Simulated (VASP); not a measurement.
# GaP (P1) in VASP: further runs

GaP is run at these levels: PBE; tasks: single point.

All numbers are computed with VASP 6.6.1; they aren't measurements. Logs are shortened: lines on timing, memory, paths and dates and some standing lists are left out, and cuts for length are marked.

### Step 1. The cell of the first run

The typed cell holds 16 atoms: a = 7.824 Å, b = 7.824 Å, c = 7.894 Å, α = 60.29°, β = 60.29°, γ = 60.00°.

### Step 2. Single point, PBE (dynamics (nvt langevin) at 800 K, volume x 1.02, from the last frame before)

INCAR reads:

```
ALGO     = Normal         # electronic algorithm
EDIFF    = 1E-7           # SCF threshold, eV
ENCUT    = 520            # plane-wave cutoff, eV
GGA      = PE             # functional
ISIF     = 2              # what is computed and relaxed
ISMEAR   = -1             # smearing method
LASPH    = T              # aspherical terms in the spheres
LCHARG   = F              # write CHGCAR
LREAL    = Auto         
LWAVE    = F              # write WAVECAR
NBANDS   = 86             # bands
NELM     = 60             # most SCF steps
PREC     = Accurate       # precision mode
SIGMA    = 0.0689         # smearing width, eV
```

KPOINTS reads:

```
Automatic mesh
0
Gamma
  2 2 2
  0.5 0.5 0.5
```

POSCAR reads:

```
GaP
1.0
    3.9117664013      6.7753781544      0.0000000000
    7.8235328027      0.0000000000      0.0000000000
    3.9117664013      2.2584593848     -6.4733994878
Ga P
8 8
Direct
    0.4480981909      0.4340312692      0.6946183390
    0.4389337509      0.9325384601      0.6862721833
    0.9189056699      0.4456894413      0.6927800468
    0.9372945931      0.9422815647      0.6807072556
    0.5633625215      0.5818991912      0.2849096527
    0.5761864876      0.0382150526      0.3121444928
    0.0575482752      0.5593299356      0.3253574886
    0.0600734456      0.0596208358      0.3029984483
    0.0675551895      0.0611857068      0.8061070555
    0.0587525689      0.5670574422      0.8119526703
    0.5590466100      0.0557315940      0.8254604107
    0.5583432725      0.5520846985      0.8455384239
    0.9452918902      0.9528705128      0.1546895108
    0.9277170030      0.4760765709      0.1572609572
    0.4389006808      0.9505690157      0.1725047252
    0.4301532418      0.4396709713      0.1880906628
```

Potentials or basis: VASP PAW PBE potentials, release 64 (Ga_d, P).

Command:

```sh
> cat potpaw_PBE.64/Ga_d/POTCAR potpaw_PBE.64/P/POTCAR > POTCAR
> mpirun -np 1 vasp_std > vasp.out
```

OUTCAR:

```text
EDIFF = 1E-7
   ENCUT = 520
   GGA = PE
   ISIF = 2
   ISMEAR = -1
   LASPH = T
   LREAL = Auto
   NELM = 60
   PREC = Accurate

 ion  position               nearest neighbor table
   1  0.448  0.434  0.695-  11 2.42  12 2.43  10 2.49   5 2.66
   2  0.439  0.933  0.686-   9 2.38   6 2.43  12 2.45  11 2.45
   3  0.919  0.446  0.693-  12 2.32   7 2.38  10 2.43   9 2.46
   4  0.937  0.942  0.681-   9 2.40  10 2.40  11 2.42   8 2.45
   5  0.563  0.582  0.285-  14 2.33  15 2.36  16 2.39   1 2.66
   6  0.576  0.038  0.312-  15 2.34  13 2.38   2 2.43  16 2.57
[... 8 lines left out ...]
  15  0.439  0.951  0.173-  11 2.25   6 2.34   5 2.36   8 2.43
  16  0.430  0.440  0.188-  12 2.22   7 2.39   5 2.39   6 2.57

  LATTYP: Found a trigonal (rhomboedric) cell.
 ALAT       =     7.8935072116
 COS(alpha) =     0.5088255135

  Lattice vectors:

 A1 = (  -0.0000000000,  -4.5169187696,  -6.4733994878)
 A2 = (  -3.9117664014,   2.2584593848,  -6.4733994878)
 A3 = (   3.9117664013,   2.2584593848,  -6.4733994878)

Analysis of symmetry for initial positions (statically):
=====================================================================
 Subroutine PRICEL returns:
 Original cell was already a primitive cell.

 Routine SETGRP: Setting up the symmetry group for a
 trigonal (rhombohedral) supercell.

 Subroutine GETGRP returns: Found  1 space group operations
 (whereof  1 operations were pure point group operations)
 out of a pool of 12 trial point group operations.

The static configuration has the point symmetry C_1 .

Analysis of symmetry for dynamics (positions and initial velocities):
=====================================================================
 Subroutine PRICEL returns:
 Original cell was already a primitive cell.

 Routine SETGRP: Setting up the symmetry group for a
 trigonal (rhombohedral) supercell.

 Subroutine GETGRP returns: Found  1 space group operations
 (whereof  1 operations were pure point group operations)
 out of a pool of 12 trial point group operations.

The dynamic configuration has the point symmetry C_1 .

 Subroutine INISYM returns: Found  1 space group operations
 (whereof  1 operations are pure point group operations),
 and found     1 'primitive' translations

----------------------------------------------------------------------------------------

                                     Primitive cell

  volume of cell :     343.1380

  direct lattice vectors                    reciprocal lattice vectors
     3.911766401  6.775378154  0.000000000     0.000000000  0.147593238  0.051492780
     7.823532803  0.000000000  0.000000000     0.127819493 -0.073796619  0.051492780
     3.911766401  2.258459385 -6.473399488     0.000000000  0.000000000 -0.154478339

  length of vectors
     7.823532803  7.823532803  7.893507212     0.156317850  0.156317850  0.154478339

  position of ions in fractional coordinates (direct lattice)
     0.448098191  0.434031269  0.694618339
     0.438933751  0.932538460  0.686272183
     0.918905670  0.445689441  0.692780047
     0.937294593  0.942281565  0.680707256
     0.563362521  0.581899191  0.284909653
     0.576186488  0.038215053  0.312144493
[... 8 lines left out ...]
     0.438900681  0.950569016  0.172504725
     0.430153242  0.439670971  0.188090663

  ion indices of the primitive-cell ions
   primitive index   ion index
                 1           1
                 2           2
                 3           3
                 4           4
                 5           5
                 6           6
[... 8 lines left out ...]
                15          15
                16          16

----------------------------------------------------------------------------------------

 KPOINTS: Automatic mesh

Automatic generation of k-mesh.
 Grid dimensions read from file:
 generate k-points for:    2    2    2

 Generating k-lattice:

  Cartesian coordinates                     Fractional coordinates (reciprocal lattice)
     0.000000000  0.073796619  0.025746390     0.500000000  0.000000000  0.000000000
     0.063909747 -0.036898309  0.025746390    -0.000000000  0.500000000  0.000000000
     0.000000000  0.000000000 -0.077239169     0.000000000  0.000000000  0.500000000

  Length of vectors
     0.078158925  0.078158925  0.077239169

  Shift w.r.t. Gamma in fractional coordinates (k-lattice)
     0.500000000  0.500000000  0.500000000

 Subroutine IBZKPT returns following result:
 ===========================================

 Found     12 irreducible k-points:

 Following reciprocal coordinates:
            Coordinates               Weight
  0.250000  0.250000  0.250000      2.000000
 -0.000000  0.250000 -0.000000      2.000000
 -0.250000  0.000000  0.000000      2.000000
 -0.250000  0.250000  0.250000      2.000000
  0.500000  0.250000 -0.000000      2.000000
 -0.250000  0.500000 -0.000000      2.000000
 -0.250000  0.250000 -0.250000      2.000000
  0.500000  0.250000  0.500000      2.000000
 -0.250000  0.500000  0.500000      2.000000
 -0.250000 -0.250000  0.250000      2.000000
  0.000000 -0.250000  0.500000      2.000000
  0.250000  0.000000  0.500000      2.000000
   k-points           NKPTS =     12   k-points in BZ     NKDIM =     12   number of bands    NBANDS=     86
   number of dos      NEDOS =    301   number of ions     NIONS =     16
   total plane-waves  NPLWV = 216000
   dimension x,y,z NGX =    60 NGY =   60 NGZ =   60
   dimension x,y,z NGXF=   120 NGYF=  120 NGZF=  120
   ions per type =               8   8
   NGX,Y,Z   is equivalent  to a cutoff of  12.75, 12.75, 12.64 a.u.
   NGXF,Y,Z  is equivalent  to a cutoff of  25.50, 25.50, 25.27 a.u.
 SYSTEM =  unknown system
   PREC   = accura    normal or accurate (medium, high low for compatibility)
   ISTART =      0    job   : 0-new  1-cont  2-samecut
   ICHARG =      2    charge: 1-file 2-atom 10-const
   ISPIN  =      1    spin polarized calculation?
   LNONCOLLINEAR =      F non collinear calculations
   LSORBIT =      F    spin-orbit coupling
   LASPH  =      T    aspherical Exc in radial PAW
   ENCUT  =  520.0 eV  38.22 Ry    6.18 a.u.  14.55 14.55 14.68*2*pi/ulx,y,z
   NELM   =     60;   NELMIN=  2; NELMDL= -5     # of ELM steps
   EDIFF  = 0.1E-06   stopping-criterion for ELM
   LREAL  =      T    real-space projection
   EDIFFG = 0.1E-05   stopping-criterion for IOM
   NSW    =      0    number of steps for IOM
   IBRION =     -1    ionic relax: 0-MD 1-quasi-New 2-CG
   NFREE  =      0    steps in history (QN), initial steepest desc. (CG)
   ISIF   =      2    stress and relaxation
   ISYM   =      2    0-nonsym 1-usesym 2-fastsym
   POTIM  = 0.5000    time-step for ionic-motion
   TEBEG  =    0.0;   TEEND  =   0.0 temperature during run
   PSTRESS=    0.0 pullay stress
   NELECT =     144.0000    total number of electrons
   NUPDOWN=      -1.0000    fix difference up-down
   EMIN   =  10.00;   EMAX   =-10.00  energy-range for DOS
   EFERMI =   0.00;   METHOD = LEGACY
   ISMEAR =    -1;   SIGMA  =   0.07  broadening in eV -4-tet -1-fermi 0-gaus
   EFERMI_NEDOS =   21; number of points for ismear=-14 and -15
   IALGO  =     38    algorithm
   IMIX   =      4    mixing-type and parameters
     AMIX     =   0.40;   BMIX     =  1.00
     AMIX_MAG =   1.60;   BMIX_MAG =  1.00
  volume/ion in A,a.u.               =      21.45       144.73
  Fermi-wavevector in a.u.,A,eV,Ry     =   1.225668  2.316176 20.439503  1.502261
  Thomas-Fermi vector in A             =   2.360697
   LORBIT       =      0    0 simple, 1 ext, 2 COOP (PROOUT), +10 PAW based schemes
   GGA     = PE    functional components
   LHFCALC =     F    Hartree Fock is set to
   AEXX    =    0.0000 exact exchange contribution
   IVDW    =     0    specifies the selected vdW correction
   LEPSILON=     F    determine dielectric tensor
   LRPA    =     F    only Hartree local field effects (RPA)
 non-spin polarized calculation
  energy-cutoff  :      520.00
  volume of cell :      343.14
 maximum number of plane-waves:      9266
 NGX is ok and might be reduce to    60
   NGX = 29   NGY = 29   NGZ = 29

 number of electron     144.0000008 magnetization

 Free energy of the ion-electron system (eV)
  ---------------------------------------------------
  ext. energy  EPLUGINS =         0.00000000
  ---------------------------------------------------
  free energy    TOTEN  =       -70.19098290 eV

  energy without entropy =      -70.19052851  energy(sigma->0) =      -70.19075570

 E-fermi :   4.8522     XC(G=0):  -9.5836

 val. band max:        4.4025723421   @ k =  -0.2500   0.0000   0.0000
 cond. band min:       5.3124480273   @ k =  -0.0000   0.2500  -0.0000
 fundamental gap:      0.9098756851
 Fermi energy:         4.8521580414

 k-point     1 :       0.2500    0.2500    0.2500
  band No.  band energies     occupation
      1     -10.5028      2.00000
      2     -10.4896      2.00000
      3     -10.4231      2.00000
      4     -10.4094      2.00000
      5     -10.3856      2.00000
      6     -10.3799      2.00000
[... 76 lines left out ...]
     83       7.1439      0.00000
     84       7.5806      0.00000

 k-point     2 :      -0.0000    0.2500   -0.0000
  band No.  band energies     occupation
      1     -10.5013      2.00000
      2     -10.4911      2.00000
      3     -10.4214      2.00000
      4     -10.4028      2.00000
      5     -10.3898      2.00000
      6     -10.3784      2.00000
[... 859 lines left out ...]
     83       8.0728      0.00000
     84       8.1372      0.00000

 k-point    12 :       0.2500    0.0000    0.5000
  band No.  band energies     occupation
      1     -10.5013      2.00000
      2     -10.4915      2.00000
      3     -10.4330      2.00000
      4     -10.4215      2.00000
      5     -10.3874      2.00000
      6     -10.3711      2.00000
[... 76 lines left out ...]
     83       8.1131      0.00000
     84       8.1948      0.00000
 [bands above 84 left out]

------------------------ aborting loop because EDIFF is reached ----------------------------------------

  FORCE on cell =-STRESS in cart. coord.  units (eV):
  Direction    XX          YY          ZZ          XY          YZ          ZX
  --------------------------------------------------------------------------------------
  -------------------------------------------------------------------------------------
  Total       -4.1807268     -1.5224569     -0.9459198      1.0171028      0.9687423     -0.7168463
  in kB      -19.5206160     -7.1086435     -4.4166813      4.7490483      4.5232437     -3.3470931
  external PRESSURE =     -10.3486469 kB  Pullay stress =       0.0000000 kB

 VOLUME and BASIS-vectors are now :
 -----------------------------------------------------------------------------
  energy-cutoff  :      520.00
  volume of cell :      343.14
      direct lattice vectors                 reciprocal lattice vectors
     3.911766401  6.775378154  0.000000000     0.000000000  0.147593238  0.051492780
     7.823532803  0.000000000  0.000000000     0.127819493 -0.073796619  0.051492780
     3.911766401  2.258459385 -6.473399488     0.000000000  0.000000000 -0.154478339

 POSITION                                       TOTAL-FORCE (eV/Angst)
 -----------------------------------------------------------------------------------
      7.86570      4.60480     -4.49654        -0.035178     -0.371516      0.601972
     11.69729      4.52386     -4.44251         0.040432      0.437401     -0.604117
      9.79140      7.79055     -4.48464         0.020450      0.867983     -0.660085
     13.70122      7.88788     -4.40649        -0.252709     -0.076888     -0.278458
      7.87075      4.46045     -1.84433        -0.135516      0.041020     -1.158310
      3.77392      4.60885     -2.02064         0.892296     -0.207677      0.528157
[... 8 lines left out ...]
      9.82848      3.36331     -1.11669        -0.401613     -0.480680      0.519524
      5.85821      3.33925     -1.21759        -0.317621      0.616894     -0.024820
 -----------------------------------------------------------------------------------
    total drift:                                0.010756     -0.004095     -0.000918

  FREE ENERGIE OF THE ION-ELECTRON SYSTEM (eV)
  ---------------------------------------------------
  free  energy   TOTEN  =       -70.1909828977 eV

  energy  without entropy=      -70.1905285060  energy(sigma->0) =      -70.19075570
```

Run time: 6.6 min. Hardware: 1 thread of Intel Xeon 6975P-C (Granite Rapids), shared host; peak memory 0.59 GiB.

What came out:

| Property | Result |
| --- | --- |
| Free energy | -70.1910 eV |
| Pressure | -1.0 GPa |
| Largest force | 1.629 eV/Å |
| Band gap on the k mesh | 0.91 eV, indirect (least direct gap 0.99 eV) |

Forces on the atoms (eV/Å):
```
Ga  -0.035 -0.372  0.602
Ga   0.040  0.437 -0.604
Ga   0.020  0.868 -0.660
Ga  -0.253 -0.077 -0.278
Ga  -0.136  0.041 -1.158
Ga   0.892 -0.208  0.528
Ga   0.171 -0.671  1.474
Ga   1.001 -0.415  0.573
P    0.296 -0.455 -0.508
P    0.109  0.354 -0.298
P    0.263 -0.094  0.031
P   -0.235 -1.036  0.106
P   -0.484  0.442 -0.110
P   -0.931  1.048 -0.192
P   -0.402 -0.481  0.520
P   -0.318  0.617 -0.025
```

Levels at points of the mesh, in eV from the valence-band top:
| k point | band 70 | band 71 | band 72 | band 73 | band 74 | band 75 |
| --- | --- | --- | --- | --- | --- | --- |
| (0.25, 0.25, 0.25) | -0.66 | -0.29 | -0.04 | 0.95 | 1.12 | 1.28 |

Caveat: forces of over 1 eV/Å act on the atoms, so gaps and moduli don't describe the material at rest. A k mesh can miss the band edges.

(Part 1 of 2 ends here.)
